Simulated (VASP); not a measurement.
# BNO2 (I-42d) in VASP: single point with PBE

Aim: the single point of BNO2 with PBE.

Program: VASP 6.6.1. These are calculated values, not measurements. Logs are shortened: lines on timing, memory, paths and dates and some standing lists are left out, and cuts for length are marked.

**1. The cell of the first run**

The structure is tetragonal, space group I-42d (No. 122). Conventional cell: a = 4.001 Å, b = 4.001 Å, c = 6.209 Å, α = 90.00°, β = 90.00°, γ = 90.00°. Within 2.7 Å of N (site symmetry -4) lie 8 O at 1.87 to 2.61 Å and 4 N at 2.53 Å and 4 B at 2.53 Å. B (site symmetry -4) has 4 O at 1.41 Å within 1.9 Å. O (site symmetry 2) has 2 B at 1.41 Å and 2 N at 1.87 Å within 1.9 Å.

**2. Single point, PBE**

Input file POSCAR:

```
BNO2
1.0
    0.0000000000      4.0012390000      0.0000000000
    4.0012390000      0.0000000000      0.0000000000
    2.0006190000      2.0006190000     -3.1044140000
N B O
2 2 4
Direct
    0.5000000000      0.5000000000      0.0000000000
    0.2500000000      0.7500000000      0.5000000000
    0.0000000000      0.0000000000      0.0000000000
    0.7500000000      0.2500000000      0.5000000000
    0.3750000000      0.2824000000      0.7500000000
    0.7176000000      0.1250000000      0.2500000000
    0.8750000000      0.9676000000      0.7500000000
    0.0324000000      0.6250000000      0.2500000000
```

Input file INCAR.step1:

```
PREC = Accurate
ENCUT = 520
EDIFF = 1E-6
ISMEAR = -1
SIGMA = 0.0476
LREAL = F
LASPH = T
NELM = 120
ALGO = Normal
ISIF = 2
LWAVE = F
LCHARG = T
GGA = PE
NBANDS = 30
GGA_COMPAT = F
NEDOS = 2001
LORBIT = 11
```

Input file KPOINTS.step1:

```
Automatic mesh
0
Gamma
  9 9 9
```

Input file INCAR.step2:

```
PREC = Accurate
ENCUT = 520
EDIFF = 1E-6
ISMEAR = -5
SIGMA = 0.0476
LREAL = F
LASPH = T
NELM = 120
ALGO = Normal
ISIF = 2
LWAVE = F
LCHARG = F
GGA = PE
LORBIT = 11
NEDOS = 2001
ICHARG = 11
GGA_COMPAT = F
```

Input file KPOINTS.step2:

```
Automatic mesh
0
Gamma
  14 14 14
```

Potentials or basis: VASP PAW PBE potentials, release 64 (N, B, O).

Run with:

```sh
$ cat potpaw_PBE.64/N/POTCAR potpaw_PBE.64/B/POTCAR potpaw_PBE.64/O/POTCAR > POTCAR
$ cp INCAR.step1 INCAR
$ cp KPOINTS.step1 KPOINTS
$ mpirun -np 1 vasp_std > vasp.out
$ cp INCAR.step2 INCAR
$ cp KPOINTS.step2 KPOINTS
$ mpirun -np 1 vasp_std > vasp.out
```

OUTCAR:

```text
PREC = Accurate
   ENCUT = 520
   EDIFF = 1E-6
   ISMEAR = -5
   LREAL = F
   LASPH = T
   NELM = 120
   ISIF = 2
   GGA = PE
   LORBIT = 11
   ICHARG = 11

 ion  position               nearest neighbor table
   1  0.500  0.500  0.000-   5 1.87   6 1.87   8 1.87   7 1.87
   2  0.250  0.750  0.500-   8 1.87   7 1.87   5 1.87   6 1.87
   3  0.000  0.000  0.000-   7 1.41   6 1.41   8 1.41   5 1.41
   4  0.750  0.250  0.500-   6 1.41   7 1.41   5 1.41   8 1.41
   5  0.375  0.282  0.750-   4 1.41   3 1.41   1 1.87   2 1.87
   6  0.718  0.125  0.250-   4 1.41   3 1.41   1 1.87   2 1.87
   7  0.875  0.968  0.750-   3 1.41   4 1.41   2 1.87   1 1.87
   8  0.032  0.625  0.250-   3 1.41   4 1.41   2 1.87   1 1.87

  LATTYP: Found a body centered tetragonal cell.
 ALAT       =     4.0012390000
 C/A-ratio  =     1.5517263528

  Lattice vectors:

 A1 = (  -2.0006190000,   2.0006200000,   3.1044140000)
 A2 = (   2.0006200000,  -2.0006190000,   3.1044140000)
 A3 = (   2.0006190000,   2.0006190000,  -3.1044140000)

Analysis of symmetry for initial positions (statically):
=====================================================================
 Subroutine PRICEL returns:
 Original cell was already a primitive cell.

 Routine SETGRP: Setting up the symmetry group for a
 body centered tetragonal supercell.

 Subroutine GETGRP returns: Found  8 space group operations
 (whereof  4 operations were pure point group operations)
 out of a pool of 16 trial point group operations.

The static configuration has the point symmetry S_4 .
 The point group associated with its full space group is D_2d.

Analysis of symmetry for dynamics (positions and initial velocities):
=====================================================================
 Subroutine PRICEL returns:
 Original cell was already a primitive cell.

 Routine SETGRP: Setting up the symmetry group for a
 body centered tetragonal supercell.

 Subroutine GETGRP returns: Found  8 space group operations
 (whereof  4 operations were pure point group operations)
 out of a pool of 16 trial point group operations.

The dynamic configuration has the point symmetry S_4 .
 The point group associated with its full space group is D_2d.

 Subroutine INISYM returns: Found  8 space group operations
 (whereof  4 operations are pure point group operations),
 and found     1 'primitive' translations

----------------------------------------------------------------------------------------

                                     Primitive cell

  volume of cell :      49.7014

  direct lattice vectors                    reciprocal lattice vectors
     0.000000000  4.001239000  0.000000000     0.000000000  0.249922586  0.161060952
     4.001239000  0.000000000  0.000000000     0.249922586  0.000000000  0.161060952
     2.000619000  2.000619000 -3.104414000     0.000000000  0.000000000 -0.322121985

  length of vectors
     4.001239000  4.001239000  4.200278449     0.297324620  0.297324620  0.322121985

  position of ions in fractional coordinates (direct lattice)
     0.500000000  0.500000000  0.000000000
     0.250000000  0.750000000  0.500000000
     0.000000000  0.000000000  0.000000000
     0.750000000  0.250000000  0.500000000
     0.375000000  0.282400000  0.750000000
     0.717600000  0.125000000  0.250000000
     0.875000000  0.967600000  0.750000000
     0.032400000  0.625000000  0.250000000

  ion indices of the primitive-cell ions
   primitive index   ion index
                 1           1
                 2           2
                 3           3
                 4           4
                 5           5
                 6           6
                 7           7
                 8           8

----------------------------------------------------------------------------------------

 KPOINTS: Automatic mesh

Automatic generation of k-mesh.
 Grid dimensions read from file:
 generate k-points for:   14   14   14

 Generating k-lattice:

  Cartesian coordinates                     Fractional coordinates (reciprocal lattice)
     0.000000000  0.017851613  0.011504354     0.071428571  0.000000000  0.000000000
     0.017851613  0.000000000  0.011504354     0.000000000  0.071428571  0.000000000
     0.000000000  0.000000000 -0.023008713     0.000000000  0.000000000  0.071428571

  Length of vectors
     0.021237473  0.021237473  0.023008713

  Shift w.r.t. Gamma in fractional coordinates (k-lattice)
     0.000000000  0.000000000  0.000000000

 TETIRR: Found   3499 inequivalent tetrahedra from    16464

 Subroutine IBZKPT returns following result:
 ===========================================

 Found    244 irreducible k-points:

 Following reciprocal coordinates:
            Coordinates               Weight
  0.000000  0.000000  0.000000      1.000000
  0.071429  0.000000  0.000000      8.000000
  0.142857  0.000000  0.000000      8.000000
  0.214286  0.000000  0.000000      8.000000
  0.285714  0.000000  0.000000      8.000000
  0.357143  0.000000  0.000000      8.000000
[... 16 lines left out ...]
  0.214286  0.142857  0.000000     16.000000
  0.285714  0.142857  0.000000     16.000000
 [... further k-points ...]
   k-points           NKPTS =    244   k-points in BZ     NKDIM =    244   number of bands    NBANDS=     25
   number of dos      NEDOS =   2001   number of ions     NIONS =      8
   total plane-waves  NPLWV =  28800
   dimension x,y,z NGX =    30 NGY =   30 NGZ =   32
   dimension x,y,z NGXF=    60 NGYF=   60 NGZF=   64
   ions per type =               2   2   4
   NGX,Y,Z   is equivalent  to a cutoff of  12.46, 12.46, 12.67 a.u.
   NGXF,Y,Z  is equivalent  to a cutoff of  24.93, 24.93, 25.33 a.u.
 SYSTEM =  unknown system
   PREC   = accura    normal or accurate (medium, high low for compatibility)
   ISTART =      0    job   : 0-new  1-cont  2-samecut
   ICHARG =     11    charge: 1-file 2-atom 10-const
   ISPIN  =      1    spin polarized calculation?
   LNONCOLLINEAR =      F non collinear calculations
   LSORBIT =      F    spin-orbit coupling
   LASPH  =      T    aspherical Exc in radial PAW
   ENCUT  =  520.0 eV  38.22 Ry    6.18 a.u.   7.44  7.44  7.81*2*pi/ulx,y,z
   NELM   =    120;   NELMIN=  2; NELMDL=  0     # of ELM steps
   EDIFF  = 0.1E-05   stopping-criterion for ELM
   LREAL  =      F    real-space projection
   EDIFFG = 0.1E-04   stopping-criterion for IOM
   NSW    =      0    number of steps for IOM
   IBRION =     -1    ionic relax: 0-MD 1-quasi-New 2-CG
   NFREE  =      0    steps in history (QN), initial steepest desc. (CG)
   ISIF   =      2    stress and relaxation
   ISYM   =      2    0-nonsym 1-usesym 2-fastsym
   POTIM  = 0.5000    time-step for ionic-motion
   TEBEG  =    0.0;   TEEND  =   0.0 temperature during run
   PSTRESS=    0.0 pullay stress
   NELECT =      40.0000    total number of electrons
   NUPDOWN=      -1.0000    fix difference up-down
   EMIN   =  10.00;   EMAX   =-10.00  energy-range for DOS
   EFERMI =   0.00;   METHOD = LEGACY
   ISMEAR =    -5;   SIGMA  =   0.05  broadening in eV -4-tet -1-fermi 0-gaus
   EFERMI_NEDOS =   21; number of points for ismear=-14 and -15
   IALGO  =     38    algorithm
   IMIX   =      4    mixing-type and parameters
     AMIX     =   0.40;   BMIX     =  1.00
     AMIX_MAG =   1.60;   BMIX_MAG =  1.00
  volume/ion in A,a.u.               =       6.21        41.93
  Fermi-wavevector in a.u.,A,eV,Ry     =   1.522785  2.877647 31.550203  2.318874
  Thomas-Fermi vector in A             =   2.631317
   LORBIT       =     11    0 simple, 1 ext, 2 COOP (PROOUT), +10 PAW based schemes
   GGA     = PE    functional components
   LHFCALC =     F    Hartree Fock is set to
   AEXX    =    0.0000 exact exchange contribution
   IVDW    =     0    specifies the selected vdW correction
   LEPSILON=     F    determine dielectric tensor
   LRPA    =     F    only Hartree local field effects (RPA)
 non-spin polarized calculation
 Fermi weights with tetrahedron method with Bloechl corrections
  energy-cutoff  :      520.00
  volume of cell :       49.70
 maximum number of plane-waves:      1368
 NGX is ok and might be reduce to    30

 number of electron      39.9999991 magnetization

 Free energy of the ion-electron system (eV)
  ---------------------------------------------------
  ext. energy  EPLUGINS =         0.00000000
  ---------------------------------------------------
  free energy    TOTEN  =       -45.68001933 eV

  energy without entropy =      -45.68001933  energy(sigma->0) =      -45.68001933

 E-fermi :   8.1504     XC(G=0): -12.7956

 val. band max:        8.1829371596   @ k =  -0.1429   0.4286   0.1429
 cond. band min:       8.1327882695   @ k =  -0.1429  -0.4286   0.2143
 fundamental gap:     -0.0501488901
 Fermi energy:         8.1504359120

 k-point     1 :       0.0000    0.0000    0.0000
  band No.  band energies     occupation
      1     -17.8645      2.00000
      2     -13.7960      2.00000
      3     -13.7960      2.00000
      4     -13.2572      2.00000
      5      -6.9503      2.00000
      6      -6.3346      2.00000
[... 17 lines left out ...]
     24      10.0299      0.00000
     25      16.9682      0.00000

 k-point     2 :       0.0714    0.0000    0.0000
  band No.  band energies     occupation
      1     -17.8267      2.00000
      2     -13.8343      2.00000
      3     -13.8145      2.00000
      4     -13.2867      2.00000
      5      -6.9758      2.00000
      6      -6.3258      2.00000
[... 608 lines left out ...]
 k-point    24 :       0.2857    0.1429    0.0000
  band No.  band energies     occupation
      1     -17.0024      2.00000
      2     -14.7381      2.00000
      3     -14.0856      2.00000
      4     -13.7277      2.00000
      5      -7.1083      2.00000
      6      -6.4884      2.00000
[... 17 lines left out ...]
     24       9.5732      0.00000
     25      16.8288      0.00000

 [... further k-points ...]

------------------------ aborting loop because EDIFF is reached ----------------------------------------

  FORCE on cell =-STRESS in cart. coord.  units (eV):
  Direction    XX          YY          ZZ          XY          YZ          ZX
  --------------------------------------------------------------------------------------
  -------------------------------------------------------------------------------------
  Total       23.4668720     23.4668720     17.0010611      0.0000000      0.0000027      0.0000027
  in kB      756.4795061    756.4795061    548.0472345      0.0000000      0.0000883      0.0000883
  external PRESSURE =     687.0020822 kB  Pullay stress =       0.0000000 kB

 VOLUME and BASIS-vectors are now :
 -----------------------------------------------------------------------------
  energy-cutoff  :      520.00
  volume of cell :       49.70
      direct lattice vectors                 reciprocal lattice vectors
     0.000000000  4.001239000  0.000000000     0.000000000  0.249922586  0.161060952
     4.001239000  0.000000000  0.000000000     0.249922586  0.000000000  0.161060952
     2.000619000  2.000619000 -3.104414000     0.000000000  0.000000000 -0.322121985

 POSITION                                       TOTAL-FORCE (eV/Angst)
 -----------------------------------------------------------------------------------
      2.00062      2.00062      0.00000         0.000000     -0.000000      0.000000
      4.00124      2.00062     -1.55221         0.000000     -0.000000      0.000000
      0.00000      0.00000      0.00000         0.000000     -0.000000      0.000000
      2.00062      4.00124     -1.55221         0.000000     -0.000000      0.000000
      2.63041      3.00093     -2.32831        -1.208022     -0.000000      0.000000
      1.00031      3.37144     -0.77610         0.000000      1.208022      0.000000
      5.37206      5.00155     -2.32831         1.208022     -0.000000      0.000000
      3.00093      0.62979     -0.77610         0.000000     -1.208022     -0.000000
 -----------------------------------------------------------------------------------
    total drift:                               -0.000027     -0.000027     -0.000001

  FREE ENERGIE OF THE ION-ELECTRON SYSTEM (eV)
  ---------------------------------------------------
  free  energy   TOTEN  =       -45.6800193338 eV

  energy  without entropy=      -45.6800193338  energy(sigma->0) =      -45.68001933

 total charge

# of ion       s       p       d       tot
------------------------------------------
    1        1.465   1.900   0.000   3.366
    2        1.465   1.900   0.000   3.366
    3        0.719   1.542   0.000   2.261
    4        0.719   1.542   0.000   2.261
    5        1.586   3.627   0.000   5.214
    6        1.586   3.627   0.000   5.214
    7        1.586   3.627   0.000   5.214
    8        1.586   3.627   0.000   5.214
--------------------------------------------------
tot         10.714  21.394   0.000  32.109
```

Wall time 6.3 min (1 thread of Intel Xeon (Emerald Rapids), shared host); peak memory 0.35 GiB.

Results:

```yaml
Valence_electrons_inside_the_program's_atomic_spheres: N 3.37; B 2.26; O 5.21
```
